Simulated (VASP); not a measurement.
# NiO2 (P-3m1) in VASP: notebook

NiO2 is run at these levels: LDA; tasks: single point.

All numbers are computed with VASP 6.6.1; they aren't measurements. Logs are shortened: lines on timing, memory, paths and dates and some standing lists are left out, and cuts for length are marked.

### Step 1. The cell of the first run

Symmetry: P-3m1, No. 164, trigonal system. The conventional cell has a = 2.848 Å, b = 2.848 Å, c = 3.959 Å, α = 90.00°, β = 90.00°, γ = 120.00°. Within 2.4 Å of Ni (site symmetry -3m) lie 6 O at 1.82 Å. O (site symmetry 3m) has 3 Ni at 1.82 Å and 3 O at 2.25 Å within 2.4 Å.

### Step 2. Single point, LDA

Contents of INCAR:

```
SYSTEM = NiO2
PREC = Accurate
ENCUT = 700
EDIFF = 1E-6
ISMEAR = 0
SIGMA = 0.05
LREAL = .FALSE.
LASPH = .TRUE.
NELM = 120
ALGO = Normal
ISIF = 2
LWAVE = .FALSE.
LCHARG = .TRUE.
LELF = .TRUE.
LVHAR = .TRUE.
NBANDS = 22
GGA_COMPAT = .FALSE.
```

Contents of KPOINTS:

```
Automatic mesh
0
G
  12 12 6
  0 0 0
```

Contents of POSCAR:

```
NiO2
1.0
    2.8475295614      0.0000000000      0.0000000000
   -1.4237647807      2.4660329382      0.0000000000
    0.0000000000      0.0000000000      3.9594898551
Ni O
1 2
Direct
    0.0000000000      0.0000000000      0.5000000000
    0.6666666667      0.3333333333      0.6948483030
    0.3333333333      0.6666666667      0.3051516970
```

Potentials or basis: VASP PAW LDA potentials, release 64 (Ni_sv_GW, O).

Started as:

```bash
cat potpaw_LDA.64/Ni_sv_GW/POTCAR potpaw_LDA.64/O/POTCAR > POTCAR
mpirun -np 1 vasp_std > vasp.out
```

OUTCAR:

```text
SYSTEM = NiO2
   PREC = Accurate
   ENCUT = 700
   EDIFF = 1E-6
   ISMEAR = 0
   LREAL = .FALSE.
   LASPH = .TRUE.
   NELM = 120
   ISIF = 2

 ion  position               nearest neighbor table
   1  0.000  0.000  0.500-   2 1.82   3 1.82   2 1.82   3 1.82   2 1.82   3 1.82
   2  0.667  0.333  0.695-   1 1.82   1 1.82   1 1.82
   3  0.333  0.667  0.305-   1 1.82   1 1.82   1 1.82

  LATTYP: Found a hexagonal cell.
 ALAT       =     2.8475295614
 C/A-ratio  =     1.3905000000

  Lattice vectors:

 A1 = (   2.8475295614,   0.0000000000,   0.0000000000)
 A2 = (  -1.4237647807,   2.4660329382,   0.0000000000)
 A3 = (   0.0000000000,   0.0000000000,   3.9594898551)

Analysis of symmetry for initial positions (statically):
=====================================================================
 Subroutine PRICEL returns:
 Original cell was already a primitive cell.

 Routine SETGRP: Setting up the symmetry group for a
 hexagonal supercell.

 Subroutine GETGRP returns: Found 12 space group operations
 (whereof 12 operations were pure point group operations)
 out of a pool of 24 trial point group operations.

The static configuration has the point symmetry D_3d.

Analysis of symmetry for dynamics (positions and initial velocities):
=====================================================================
 Subroutine PRICEL returns:
 Original cell was already a primitive cell.

 Routine SETGRP: Setting up the symmetry group for a
 hexagonal supercell.

 Subroutine GETGRP returns: Found 12 space group operations
 (whereof 12 operations were pure point group operations)
 out of a pool of 24 trial point group operations.

The dynamic configuration has the point symmetry D_3d.

 Subroutine INISYM returns: Found 12 space group operations
 (whereof 12 operations are pure point group operations),
 and found     1 'primitive' translations

----------------------------------------------------------------------------------------

                                     Primitive cell

  volume of cell :      27.8039

  direct lattice vectors                    reciprocal lattice vectors
     2.847529561  0.000000000  0.000000000     0.351181604  0.202754794  0.000000000
    -1.423764781  2.466032938  0.000000000     0.000000000  0.405509588  0.000000000
     0.000000000  0.000000000  3.959489855     0.000000000  0.000000000  0.252557788

  length of vectors
     2.847529561  2.847529561  3.959489855     0.405509588  0.405509588  0.252557788

  position of ions in fractional coordinates (direct lattice)
     0.000000000  0.000000000  0.500000000
     0.666666667  0.333333333  0.694848303
     0.333333333  0.666666667  0.305151697

  ion indices of the primitive-cell ions
   primitive index   ion index
                 1           1
                 2           2
                 3           3

----------------------------------------------------------------------------------------

 KPOINTS: Automatic mesh

Automatic generation of k-mesh.
 Grid dimensions read from file:
 generate k-points for:   12   12    6

 Generating k-lattice:

  Cartesian coordinates                     Fractional coordinates (reciprocal lattice)
     0.029265134  0.016896233  0.000000000     0.083333333 -0.000000000  0.000000000
     0.000000000  0.033792466  0.000000000     0.000000000  0.083333333  0.000000000
     0.000000000  0.000000000  0.042092965     0.000000000  0.000000000  0.166666667

  Length of vectors
     0.033792466  0.033792466  0.042092965

  Shift w.r.t. Gamma in fractional coordinates (k-lattice)
     0.000000000  0.000000000  0.000000000

 Subroutine IBZKPT returns following result:
 ===========================================

 Found    100 irreducible k-points:

 Following reciprocal coordinates:
            Coordinates               Weight
  0.000000  0.000000  0.000000      1.000000
  0.083333 -0.000000  0.000000      6.000000
  0.166667  0.000000  0.000000      6.000000
  0.250000  0.000000  0.000000      6.000000
  0.333333  0.000000  0.000000      6.000000
  0.416667  0.000000  0.000000      6.000000
[... 16 lines left out ...]
  0.166667  0.000000  0.166667      6.000000
  0.000000  0.166667  0.166667      6.000000
 [... further k-points ...]
   k-points           NKPTS =    100   k-points in BZ     NKDIM =    100   number of bands    NBANDS=     22
   number of dos      NEDOS =    301   number of ions     NIONS =      3
   total plane-waves  NPLWV =  28224
   dimension x,y,z NGX =    28 NGY =   28 NGZ =   36
   dimension x,y,z NGXF=    56 NGYF=   56 NGZF=   72
   ions per type =               1   2
   NGX,Y,Z   is equivalent  to a cutoff of  16.35, 16.35, 15.12 a.u.
   NGXF,Y,Z  is equivalent  to a cutoff of  32.69, 32.69, 30.23 a.u.
 SYSTEM =  NiO2
   PREC   = accura    normal or accurate (medium, high low for compatibility)
   ISTART =      0    job   : 0-new  1-cont  2-samecut
   ICHARG =      2    charge: 1-file 2-atom 10-const
   ISPIN  =      1    spin polarized calculation?
   LNONCOLLINEAR =      F non collinear calculations
   LSORBIT =      F    spin-orbit coupling
   LASPH  =      T    aspherical Exc in radial PAW
   ENCUT  =  700.0 eV  51.45 Ry    7.17 a.u.   6.14  6.14  8.54*2*pi/ulx,y,z
   NELM   =    120;   NELMIN=  2; NELMDL= -5     # of ELM steps
   EDIFF  = 0.1E-05   stopping-criterion for ELM
   LREAL  =      F    real-space projection
[... 7 lines left out ...]
   TEBEG  =    0.0;   TEEND  =   0.0 temperature during run
   PSTRESS=    0.0 pullay stress
   NELECT =      30.0000    total number of electrons
   NUPDOWN=      -1.0000    fix difference up-down
   EMIN   =  10.00;   EMAX   =-10.00  energy-range for DOS
   EFERMI =   0.00;   METHOD = LEGACY
   ISMEAR =     0;   SIGMA  =   0.05  broadening in eV -4-tet -1-fermi 0-gaus
   EFERMI_NEDOS =   21; number of points for ismear=-14 and -15
   IALGO  =     38    algorithm
   IMIX   =      4    mixing-type and parameters
     AMIX     =   0.40;   BMIX     =  1.00
     AMIX_MAG =   1.60;   BMIX_MAG =  1.00
  volume/ion in A,a.u.               =       9.27        62.54
  Fermi-wavevector in a.u.,A,eV,Ry     =   1.679113  3.173063 38.360522  2.819419
  Thomas-Fermi vector in A             =   2.763082
   LORBIT       =      0    0 simple, 1 ext, 2 COOP (PROOUT), +10 PAW based schemes
   GGA     = CA    functional components
   LHFCALC =     F    Hartree Fock is set to
   AEXX    =    0.0000 exact exchange contribution
   IVDW    =     0    specifies the selected vdW correction
   LEPSILON=     F    determine dielectric tensor
   LRPA    =     F    only Hartree local field effects (RPA)
 non-spin polarized calculation
 Gauss-broadening in eV      SIGMA  =   0.05
  energy-cutoff  :      700.00
  volume of cell :       27.80
 maximum number of plane-waves:      1188
 NGX is ok and might be reduce to    28
   NGX = 13   NGY = 13   NGZ = 17

 number of electron      29.9999994 magnetization

 Free energy of the ion-electron system (eV)
  ---------------------------------------------------
  ext. energy  EPLUGINS =         0.00000000
  ---------------------------------------------------
  free energy    TOTEN  =       -20.79701656 eV

  energy without entropy =      -20.79701656  energy(sigma->0) =      -20.79701656

 E-fermi :   3.9515     XC(G=0): -12.4147

 val. band max:        3.6883314461   @ k =   0.0833  -0.0000   0.5000
 cond. band min:       4.1958678667   @ k =   0.3333   0.0000   0.3333
 fundamental gap:      0.5075364206
 Fermi energy:         3.9515287126

 k-point     1 :       0.0000    0.0000    0.0000
  band No.  band energies     occupation
      1     -99.9226      2.00000
      2     -61.0976      2.00000
      3     -61.0976      2.00000
      4     -60.4585      2.00000
      5     -17.1298      2.00000
      6     -13.0805      2.00000
[... 14 lines left out ...]
     21      22.0291      0.00000
     22      22.0291      0.00000

 k-point     2 :       0.0833   -0.0000    0.0000
  band No.  band energies     occupation
      1     -99.9227      2.00000
      2     -61.1011      2.00000
      3     -61.0986      2.00000
      4     -60.4582      2.00000
      5     -17.0277      2.00000
      6     -13.1372      2.00000
[... 14 lines left out ...]
     21      21.7062      0.00000
     22      22.3213      0.00000

 k-point     3 :       0.1667    0.0000    0.0000
  band No.  band energies     occupation
      1     -99.9218      2.00000
      2     -61.1102      2.00000
      3     -61.1007      2.00000
      4     -60.4569      2.00000
      5     -16.7338      2.00000
      6     -13.2969      2.00000
[... 14 lines left out ...]
     21      21.4803      0.00000
     22      23.1369      0.00000

 k-point     4 :       0.2500    0.0000    0.0000
  band No.  band energies     occupation
      1     -99.9207      2.00000
      2     -61.1224      2.00000
      3     -61.1036      2.00000
      4     -60.4552      2.00000
      5     -16.2852      2.00000
      6     -13.5354      2.00000
[... 14 lines left out ...]
     21      21.0578      0.00000
     22      22.8662      0.00000

 k-point     5 :       0.3333    0.0000    0.0000
  band No.  band energies     occupation
      1     -99.9197      2.00000
      2     -61.1349      2.00000
      3     -61.1065      2.00000
      4     -60.4537      2.00000
      5     -15.7451      2.00000
      6     -13.8290      2.00000
[... 417 lines left out ...]
 k-point    22 :       0.0000    0.0833    0.1667
  band No.  band energies     occupation
      1     -99.9225      2.00000
      2     -61.1010      2.00000
      3     -61.0985      2.00000
      4     -60.4581      2.00000
      5     -16.9755      2.00000
      6     -13.2453      2.00000
[... 14 lines left out ...]
     21      21.5458      0.00000
     22      22.3240      0.00000

 k-point    23 :       0.1667    0.0000    0.1667
  band No.  band energies     occupation
      1     -99.9218      2.00000
      2     -61.1101      2.00000
      3     -61.1007      2.00000
      4     -60.4570      2.00000
      5     -16.6849      2.00000
      6     -13.3828      2.00000
[... 14 lines left out ...]
     21      20.9517      0.00000
     22      23.0745      0.00000

 k-point    24 :       0.0000    0.1667    0.1667
  band No.  band energies     occupation
      1     -99.9218      2.00000
      2     -61.1101      2.00000
      3     -61.1007      2.00000
      4     -60.4570      2.00000
      5     -16.6826      2.00000
      6     -13.3895      2.00000
[... 14 lines left out ...]
     21      21.2187      0.00000
     22      23.1412      0.00000

 [... further k-points ...]

------------------------ aborting loop because EDIFF is reached ----------------------------------------

  FORCE on cell =-STRESS in cart. coord.  units (eV):
  Direction    XX          YY          ZZ          XY          YZ          ZX
  --------------------------------------------------------------------------------------
  -------------------------------------------------------------------------------------
  Total        1.2592132      1.2592132      3.2562102      0.0000000      0.0000000      0.0000000
  in kB       72.5610409     72.5610409    187.6362155      0.0000000      0.0000000      0.0000000
  external PRESSURE =     110.9194325 kB  Pullay stress =       0.0000000 kB

 VOLUME and BASIS-vectors are now :
 -----------------------------------------------------------------------------
  energy-cutoff  :      700.00
  volume of cell :       27.80
      direct lattice vectors                 reciprocal lattice vectors
     2.847529561  0.000000000  0.000000000     0.351181604  0.202754794  0.000000000
    -1.423764781  2.466032938  0.000000000     0.000000000  0.405509588  0.000000000
     0.000000000  0.000000000  3.959489855     0.000000000  0.000000000  0.252557788

 POSITION                                       TOTAL-FORCE (eV/Angst)
 -----------------------------------------------------------------------------------
      0.00000      0.00000      1.97974        -0.000000      0.000000      0.000000
      1.42376      0.82201      2.75124         0.000000     -0.000000      2.228081
     -0.00000      1.64402      1.20825        -0.000000      0.000000     -2.228081
 -----------------------------------------------------------------------------------
    total drift:                               -0.000000      0.000000      0.000000

  FREE ENERGIE OF THE ION-ELECTRON SYSTEM (eV)
  ---------------------------------------------------
  free  energy   TOTEN  =       -20.7970165599 eV

  energy  without entropy=      -20.7970165599  energy(sigma->0) =      -20.79701656
```

It took 55 s on 1 thread of AMD EPYC 9R45 (Zen 5), shared host; peak memory 0.21 GiB.

What came out:

| Quantity | Value |
| --- | --- |
| Free energy | -20.7970 eV |
| Pressure | 11.1 GPa |
| Largest force | 2.228 eV/Å |
| Band gap on the k mesh | 0.51 eV (least direct gap 0.99 eV) |

Forces on the atoms (eV/Å):
```
Ni   0.000  0.000  0.000
O    0.000  0.000  2.228
O    0.000  0.000 -2.228
```

Stress tensor (GPa, compression positive):
```
 7.26  0.00  0.00
 0.00  7.26  0.00
 0.00  0.00 18.76
```

Levels at points of the mesh, in eV from the valence-band top:
```tsv
k point	band 12	band 13	band 14	band 15	band 16	band 17	band 18	band 19
(0.00, 0.00, 0.00)	-1.80	-1.80	-1.03	-0.32	2.12	2.12	7.62	10.79
(0.50, 0.00, 0.00)	-2.43	-2.41	-2.26	-1.22	1.08	2.24	12.18	12.54
(0.00, 0.00, 0.50)	-2.62	-1.89	-1.89	0.00	2.22	2.22	9.58	10.81
(0.50, 0.00, 0.50)	-2.43	-2.20	-1.35	-1.32	1.07	2.06	10.63	12.93
```

Caveat: the cell differs from its parent crystal (atoms shifted along a free coordinate, c/a of the conventional cell at fixed volume 1.3905); the stress differs along the axes, from 7 to 19 GPa; the run has no spin polarisation; forces of over 1 eV/Å act on the atoms, so gaps and moduli don't describe the material at rest. Spin polarisation is off, so any magnetic state and its effect on volume and gap are missing.

### Step 3. Single point, LDA (9.27 Å³/atom, c/a of the conventional cell at fixed volume 1.3905)

Contents of INCAR:

```
ALGO     = Normal         # electronic algorithm
EDIFF    = 1E-6           # SCF threshold, eV
ENCUT    = 700            # plane-wave cutoff, eV
GGA      = CA             # functional
GGA_COMPAT= F            
ISIF     = 2              # what is computed and relaxed
ISMEAR   = 0              # smearing method
LASPH    = T              # aspherical terms in the spheres
LCHARG   = F              # write CHGCAR
LREAL    = F              # projectors in reciprocal space
LWAVE    = F              # write WAVECAR
NBANDS   = 22             # bands
NELM     = 120            # most SCF steps
PREC     = Accurate       # precision mode
SIGMA    = 0.05           # smearing width, eV
```

Contents of KPOINTS:

```
k-points
0
Gamma
  12 12 6
```

Contents of POSCAR:

```
NiO2
1.0
    2.8475295614      0.0000000000      0.0000000000
   -1.4237647807      2.4660329382      0.0000000000
    0.0000000000      0.0000000000      3.9594898551
Ni O
1 2
Direct
    0.0000000000      0.0000000000      0.5000000000
    0.6666666667      0.3333333333      0.7186230907
    0.3333333333      0.6666666667      0.2813769093
```

Potentials or basis: VASP PAW LDA potentials, release 64 (Ni_sv_GW, O).

Started as:

```bash
cat potpaw_LDA.64/Ni_sv_GW/POTCAR potpaw_LDA.64/O/POTCAR > POTCAR
mpirun -np 1 vasp_std > vasp.out
```

Run time: 2.4 min. Hardware: 1 thread of AMD EPYC 7R13 (Zen 3), shared host; peak memory 0.21 GiB.

Results (log left out):

```yaml
Free_energy: -21.0354 eV
Pressure: -5.2 GPa
Largest_force: 0.334 eV/Å
Band_gap_on_the_k_mesh: 0.52 eV (least direct gap 0.94 eV)
```

Forces in eV/Å, atoms in the order of the input:
```
Ni   0.000  0.000  0.000
O    0.000  0.000  0.334
O    0.000  0.000 -0.334
```

Stress tensor (GPa, compression positive):
```
-9.44  0.00  0.00
 0.00 -9.44  0.00
 0.00  0.00  3.29
```

Levels at points of the mesh, in eV from the valence-band top:
```tsv
k point	band 11	band 12	band 13	band 14	band 15	band 16	band 17	band 18	band 19	band 20
(0.00, 0.00, 0.00)	-2.36	-1.51	-1.51	-0.49	-0.45	1.95	1.95	7.69	10.52	17.65
(0.50, 0.00, 0.00)	-3.67	-2.67	-2.08	-1.94	-1.20	1.15	2.07	12.36	12.57	14.36
(0.00, 0.00, 0.50)	-2.38	-2.38	-1.66	-1.66	-0.05	2.10	2.10	9.86	10.29	16.54
(0.50, 0.00, 0.50)	-3.36	-2.09	-1.92	-1.34	-1.30	1.19	1.80	11.01	12.86	15.04
```

Caveat: the cell differs from its parent crystal (c/a of the conventional cell at fixed volume 1.3905); the stress differs along the axes, from -9 to 3 GPa; the run has no spin polarisation.

### Step 4. Single point, LDA

Contents of INCAR:

```
SYSTEM = NiO2
PREC = Accurate
ENCUT = 700
EDIFF = 1E-6
ISMEAR = 0
SIGMA = 0.05
LREAL = .FALSE.
LASPH = .TRUE.
NELM = 120
ALGO = Normal
ISIF = 2
LWAVE = .FALSE.
LCHARG = .FALSE.
NBANDS = 22
GGA_COMPAT = .FALSE.
```

Contents of KPOINTS:

```
Automatic mesh
0
G
  12 12 6
  0 0 0
```

Contents of POSCAR:

```
NiO2
1.0
    2.8475295614      0.0000000000      0.0000000000
   -1.4237647807      2.4660329382      0.0000000000
    0.0000000000      0.0000000000      3.9594898551
Ni O
1 2
Direct
    0.0000000000      0.0000000000      0.5000000000
    0.6666666667      0.3333333333      0.6829609091
    0.3333333333      0.6666666667      0.3170390909
```

Started as:

```bash
cat potpaw_LDA.64/Ni_sv_GW/POTCAR potpaw_LDA.64/O/POTCAR > POTCAR
mpirun -np 1 vasp_std > vasp.out
```

Wall time 1.7 min (1 thread of Intel Xeon Platinum 8488C (Sapphire Rapids), shared host); peak memory 0.24 GiB.

It converged, with:

```
Free energy            : -20.5405 eV
Pressure               : 20.3 GPa
Largest force          : 3.223 eV/Å
Band gap on the k mesh : 0.49 eV (least direct gap 0.93 eV)
```

Forces in eV/Å, atoms in the order of the input:
```
Ni   0.000  0.000  0.000
O    0.000  0.000  3.223
O    0.000  0.000 -3.223
```

Stress tensor (GPa, compression positive):
```
17.81  0.00  0.00
 0.00 17.81  0.00
 0.00  0.00 25.27
```

Levels at points of the mesh, in eV from the valence-band top:
| k point | band 11 | band 12 | band 13 | band 14 | band 15 | band 16 | band 17 | band 18 | band 19 | band 20 |
| --- | --- | --- | --- | --- | --- | --- | --- | --- | --- | --- |
| (0.00, 0.00, 0.00) | -2.71 | -1.94 | -1.94 | -1.38 | -0.27 | 2.18 | 2.18 | 7.46 | 10.98 | 17.48 |
| (0.50, 0.00, 0.00) | -4.30 | -2.58 | -2.44 | -2.30 | -1.21 | 1.02 | 2.33 | 11.95 | 12.37 | 13.49 |
| (0.00, 0.00, 0.50) | -2.73 | -2.73 | -2.00 | -2.00 | 0.00 | 2.26 | 2.26 | 9.34 | 11.03 | 15.24 |
| (0.50, 0.00, 0.50) | -3.98 | -2.59 | -2.35 | -1.35 | -1.30 | 0.99 | 2.18 | 10.35 | 12.86 | 15.07 |

Caveat: the cell differs from its parent crystal (atoms shifted along a free coordinate, c/a of the conventional cell at fixed volume 1.3905); the stress differs along the axes, from 18 to 25 GPa; the run has no spin polarisation; forces of over 1 eV/Å act on the atoms, so gaps and moduli don't describe the material at rest.

### Step 5. The runs side by side

```tsv
cell	gap on the mesh (eV)	pressure (GPa)	largest force (eV/Å)
as given, atomic positions A	0.51	11.1	2.23
as given, atomic positions B	0.52	-5.2	0.33
as given, atomic positions C	0.49	20.3	3.22
```

Alike in all rows: task single point; level LDA; potentials or basis VASP PAW LDA potentials, release 64 (Ni_sv_GW, O); no spin polarisation; k mesh 12 × 12 × 6; cutoff (eV) 700; smearing gaussian 0.05 eV.

Caveats: the run has no spin polarisation; forces of over 1 eV/Å act on the atoms, so gaps and moduli don't describe the material at rest (at least some runs); the stress differs along the axes, from 7 to 19 GPa (at least some runs); the stress differs along the axes, from -9 to 3 GPa (at least some runs); the stress differs along the axes, from 18 to 25 GPa (at least some runs).

Absolute energies hang on the potentials; compare differences alone.
